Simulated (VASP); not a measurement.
# TaSi3 (Pm-3n) in VASP: a series of runs, part 2 of 2

VASP 6.6.1. Earlier steps stand in the parts before.

**4. Single point, PBE**

The input, INCAR:

```
PREC = Accurate
ENCUT = 500
EDIFF = 1E-6
ISMEAR = 0
SIGMA = 0.1
LREAL = False
LASPH = True
NELM = 120
ALGO = Normal
ISIF = 2
LWAVE = False
LCHARG = False
GGA = PE
NBANDS = 33
GGA_COMPAT = False
```

The input, KPOINTS:

```
regular mesh
0
Gamma
  8 8 8
```

The input, POSCAR:

```
TaSi3
1.0
    4.9337314657      0.0000000000      0.0000000000
    0.0000000000      4.9337314657      0.0000000000
    0.0000000000      0.0000000000      4.9337314657
Ta Si
2 6
Direct
    0.5000000000      0.5000000000      0.5000000000
    0.0000000000      0.0000000000      0.0000000000
    0.5000000000      0.2500000000      0.0000000000
    0.5000000000      0.7500000000      0.0000000000
    0.2500000000      0.0000000000      0.5000000000
    0.7500000000      0.0000000000      0.5000000000
    0.0000000000      0.5000000000      0.2500000000
    0.0000000000      0.5000000000      0.7500000000
```

Potentials or basis: VASP PAW PBE potentials, release 64 (Ta_pv, Si).

The run is started by

```sh
> cat potpaw_PBE.64/Ta_pv/POTCAR potpaw_PBE.64/Si/POTCAR > POTCAR
> mpirun -np 1 vasp_std > vasp.out
```

OUTCAR:

```text
PREC = Accurate
   ENCUT = 500
   EDIFF = 1E-6
   ISMEAR = 0
   LREAL = False
   LASPH = True
   NELM = 120
   ISIF = 2
   GGA = PE

 ion  position               nearest neighbor table
   1  0.500  0.500  0.500-   3 2.76   4 2.76   5 2.76   6 2.76   7 2.76   8 2.76   3 2.76   4 2.76
                             5 2.76   6 2.76   7 2.76   8 2.76
   2  0.000  0.000  0.000-   3 2.76   4 2.76   5 2.76   6 2.76   7 2.76   8 2.76   5 2.76   6 2.76
                             7 2.76   8 2.76   3 2.76   4 2.76
   3  0.500  0.250  0.000-   4 2.47   4 2.47   1 2.76   1 2.76   2 2.76   2 2.76   8 3.02   5 3.02
                             5 3.02   6 3.02   6 3.02   7 3.02   7 3.02   8 3.02
   4  0.500  0.750  0.000-   3 2.47   3 2.47   1 2.76   1 2.76   2 2.76   2 2.76   8 3.02   5 3.02
                             5 3.02   6 3.02   6 3.02   7 3.02   7 3.02   8 3.02
   5  0.250  0.000  0.500-   6 2.47   6 2.47   1 2.76   2 2.76   1 2.76   2 2.76   8 3.02   4 3.02
                             3 3.02   4 3.02   3 3.02   7 3.02   8 3.02   7 3.02
   6  0.750  0.000  0.500-   5 2.47   5 2.47   1 2.76   2 2.76   1 2.76   2 2.76   8 3.02   4 3.02
                             3 3.02   4 3.02   3 3.02   7 3.02   8 3.02   7 3.02
   7  0.000  0.500  0.250-   8 2.47   8 2.47   1 2.76   2 2.76   2 2.76   1 2.76   3 3.02   4 3.02
                             5 3.02   5 3.02   6 3.02   6 3.02   3 3.02   4 3.02
   8  0.000  0.500  0.750-   7 2.47   7 2.47   1 2.76   2 2.76   2 2.76   1 2.76   3 3.02   4 3.02
                             5 3.02   5 3.02   6 3.02   6 3.02   3 3.02   4 3.02

  LATTYP: Found a simple cubic cell.
 ALAT       =     4.9337314657

  Lattice vectors:

 A1 = (   4.9337314657,   0.0000000000,   0.0000000000)
 A2 = (   0.0000000000,   4.9337314657,   0.0000000000)
 A3 = (   0.0000000000,   0.0000000000,   4.9337314657)

Analysis of symmetry for initial positions (statically):
=====================================================================
 Subroutine PRICEL returns:
 Original cell was already a primitive cell.

 Routine SETGRP: Setting up the symmetry group for a
 simple cubic supercell.

 Subroutine GETGRP returns: Found 48 space group operations
 (whereof 24 operations were pure point group operations)
 out of a pool of 48 trial point group operations.

The static configuration has the point symmetry T_h .
 The point group associated with its full space group is O_h .

Analysis of symmetry for dynamics (positions and initial velocities):
=====================================================================
 Subroutine PRICEL returns:
 Original cell was already a primitive cell.

 Routine SETGRP: Setting up the symmetry group for a
 simple cubic supercell.

 Subroutine GETGRP returns: Found 48 space group operations
 (whereof 24 operations were pure point group operations)
 out of a pool of 48 trial point group operations.

The dynamic configuration has the point symmetry T_h .
 The point group associated with its full space group is O_h .

 Subroutine INISYM returns: Found 48 space group operations
 (whereof 24 operations are pure point group operations),
 and found     1 'primitive' translations

----------------------------------------------------------------------------------------

                                     Primitive cell

  volume of cell :     120.0954

  direct lattice vectors                    reciprocal lattice vectors
     4.933731466  0.000000000  0.000000000     0.202686345  0.000000000  0.000000000
[... 59 lines left out ...]
  0.500000  0.000000  0.000000      3.000000
  0.125000  0.125000  0.000000     12.000000
[... 16 lines left out ...]
  0.375000  0.375000  0.125000     24.000000
  0.500000  0.375000  0.125000     24.000000
 [... further k-points ...]
   k-points           NKPTS =     35   k-points in BZ     NKDIM =     35   number of bands    NBANDS=     33
   number of dos      NEDOS =    301   number of ions     NIONS =      8
   total plane-waves  NPLWV =  46656
   dimension x,y,z NGX =    36 NGY =   36 NGZ =   36
   dimension x,y,z NGXF=    72 NGYF=   72 NGZF=   72
   ions per type =               2   6
   NGX,Y,Z   is equivalent  to a cutoff of  12.13, 12.13, 12.13 a.u.
   NGXF,Y,Z  is equivalent  to a cutoff of  24.26, 24.26, 24.26 a.u.
 SYSTEM =  unknown system
   PREC   = accura    normal or accurate (medium, high low for compatibility)
   ISTART =      0    job   : 0-new  1-cont  2-samecut
   ICHARG =      2    charge: 1-file 2-atom 10-const
   ISPIN  =      1    spin polarized calculation?
   LNONCOLLINEAR =      F non collinear calculations
   LSORBIT =      F    spin-orbit coupling
   LASPH  =      T    aspherical Exc in radial PAW
   ENCUT  =  500.0 eV  36.75 Ry    6.06 a.u.   9.00  9.00  9.00*2*pi/ulx,y,z
   NELM   =    120;   NELMIN=  2; NELMDL= -5     # of ELM steps
   EDIFF  = 0.1E-05   stopping-criterion for ELM
   LREAL  =      F    real-space projection
   EDIFFG = 0.1E-04   stopping-criterion for IOM
   NSW    =      0    number of steps for IOM
   IBRION =     -1    ionic relax: 0-MD 1-quasi-New 2-CG
   NFREE  =      0    steps in history (QN), initial steepest desc. (CG)
   ISIF   =      2    stress and relaxation
   ISYM   =      2    0-nonsym 1-usesym 2-fastsym
   POTIM  = 0.5000    time-step for ionic-motion
   TEBEG  =    0.0;   TEEND  =   0.0 temperature during run
   PSTRESS=    0.0 pullay stress
   NELECT =      46.0000    total number of electrons
   NUPDOWN=      -1.0000    fix difference up-down
   EMIN   =  10.00;   EMAX   =-10.00  energy-range for DOS
   EFERMI =   0.00;   METHOD = LEGACY
   ISMEAR =     0;   SIGMA  =   0.10  broadening in eV -4-tet -1-fermi 0-gaus
   EFERMI_NEDOS =   21; number of points for ismear=-14 and -15
   IALGO  =     38    algorithm
   IMIX   =      4    mixing-type and parameters
     AMIX     =   0.40;   BMIX     =  1.00
     AMIX_MAG =   1.60;   BMIX_MAG =  1.00
  volume/ion in A,a.u.               =      15.01       101.31
  Fermi-wavevector in a.u.,A,eV,Ry     =   1.188918  2.246729 19.232192  1.413526
  Thomas-Fermi vector in A             =   2.325037
   LORBIT       =      0    0 simple, 1 ext, 2 COOP (PROOUT), +10 PAW based schemes
   GGA     = PE    functional components
   LHFCALC =     F    Hartree Fock is set to
   AEXX    =    0.0000 exact exchange contribution
   IVDW    =     0    specifies the selected vdW correction
   LEPSILON=     F    determine dielectric tensor
   LRPA    =     F    only Hartree local field effects (RPA)
 non-spin polarized calculation
 Gauss-broadening in eV      SIGMA  =   0.10
  energy-cutoff  :      500.00
  volume of cell :      120.10
 maximum number of plane-waves:      3112
 NGX is ok and might be reduce to    36
   NGX = 17   NGY = 17   NGZ = 17

 number of electron      46.0000010 magnetization

 Free energy of the ion-electron system (eV)
  ---------------------------------------------------
  ext. energy  EPLUGINS =         0.00000000
  ---------------------------------------------------
  free energy    TOTEN  =       -55.32953532 eV

  energy without entropy =      -55.28704812  energy(sigma->0) =      -55.30829172

 E-fermi :   9.0544     XC(G=0): -11.6907

 val. band max:        9.0542410249   @ k =   0.5000   0.2500   0.2500
 cond. band min:       9.0643371881   @ k =   0.3750   0.1250   0.0000
 fundamental gap:      0.0100961632
 Fermi energy:         9.0544146573

 k-point     1 :       0.0000    0.0000    0.0000
  band No.  band energies     occupation
      1     -25.1994      2.00000
      2     -25.1994      2.00000
      3     -25.1994      2.00000
      4     -25.1820      2.00000
      5     -25.1820      2.00000
      6     -25.1820      2.00000
[... 853 lines left out ...]
     32      13.1924      0.00000
     33      13.4532      0.00000

 [... further k-points ...]
[... 5 lines left out ...]
  --------------------------------------------------------------------------------------
  -------------------------------------------------------------------------------------
  Total        0.0613043      0.0613043      0.0613043     -0.0000000     -0.0000000      0.0000000
  in kB        0.8178528      0.8178528      0.8178528     -0.0000000     -0.0000000      0.0000000
  external PRESSURE =       0.8178528 kB  Pullay stress =       0.0000000 kB

 VOLUME and BASIS-vectors are now :
 -----------------------------------------------------------------------------
  energy-cutoff  :      500.00
  volume of cell :      120.10
      direct lattice vectors                 reciprocal lattice vectors
     4.933731466  0.000000000  0.000000000     0.202686345  0.000000000  0.000000000
     0.000000000  4.933731466  0.000000000     0.000000000  0.202686345  0.000000000
     0.000000000  0.000000000  4.933731466     0.000000000  0.000000000  0.202686345

 POSITION                                       TOTAL-FORCE (eV/Angst)
 -----------------------------------------------------------------------------------
      2.46687      2.46687      2.46687        -0.000000     -0.000000     -0.000000
      0.00000      0.00000      0.00000        -0.000000     -0.000000     -0.000000
      2.46687      1.23343      0.00000        -0.000000     -0.000000     -0.000000
      2.46687      3.70030      0.00000         0.000000      0.000000      0.000000
      1.23343      0.00000      2.46687         0.000000     -0.000000      0.000000
      3.70030      0.00000      2.46687        -0.000000      0.000000     -0.000000
      0.00000      2.46687      1.23343        -0.000000     -0.000000     -0.000000
      0.00000      2.46687      3.70030         0.000000      0.000000      0.000000
 -----------------------------------------------------------------------------------
    total drift:                                0.000000      0.000000      0.000000

  FREE ENERGIE OF THE ION-ELECTRON SYSTEM (eV)
  ---------------------------------------------------
  free  energy   TOTEN  =       -55.3295353204 eV

  energy  without entropy=      -55.2870481188  energy(sigma->0) =      -55.30829172
```

It took 1.8 min on 1 thread of Intel Xeon 6975P-C, shared host; peak memory 0.26 GiB.

What came out:

```
Free energy            : -55.3295 eV
Pressure               : 0.1 GPa
Band gap on the k mesh : zero (band 23 reaches 9.43 eV, above the bottom of band 24 at 8.43 eV)
```

Levels at points of the mesh, in eV from the Fermi level:
| k point | band 20 | band 21 | band 22 | band 23 | band 24 | band 25 | band 26 | band 27 | band 28 | band 29 |
| --- | --- | --- | --- | --- | --- | --- | --- | --- | --- | --- |
| (0.00, 0.00, 0.00) | -2.19 | -2.19 | -0.40 | -0.40 | -0.40 | 0.77 | 0.77 | 0.77 | 3.16 | 3.16 |
| (0.50, 0.00, 0.00) | -2.34 | 0.03 | 0.03 | 0.18 | 0.18 | 2.41 | 2.41 | 2.41 | 2.41 | 2.46 |
| (0.50, 0.50, 0.00) | -2.08 | -0.65 | -0.65 | 0.38 | 0.54 | 0.59 | 0.94 | 2.40 | 2.50 | 3.85 |
| (0.50, 0.50, 0.50) | -0.63 | -0.63 | -0.63 | -0.63 | -0.63 | 1.87 | 1.87 | 1.87 | 1.87 | 1.87 |

Caveat: spin-orbit coupling is left out, which moves the levels of the heavy elements.

**5. Overview**

| cell | k mesh | gap on the mesh (eV) | pressure (GPa) |
| --- | --- | --- | --- |
| a = 4.934 Å, 8 atoms | 4 × 4 × 4 | none | 0.0 |
| a = 5.151 Å, 8 atoms | 4 × 4 × 4 | none | -14.3 |
| a = 4.934 Å, 8 atoms | 8 × 8 × 8 | none | 0.1 |

Alike in all rows: task single point; level PBE; potentials or basis VASP PAW PBE potentials, release 64 (Ta_pv, Si); no spin polarisation; cutoff (eV) 500; smearing gaussian 0.1 eV.

Caveats: spin-orbit coupling is left out, which moves the levels of the heavy elements.

Total energies depend on the potentials used, so only differences within one code and one set of settings carry meaning.
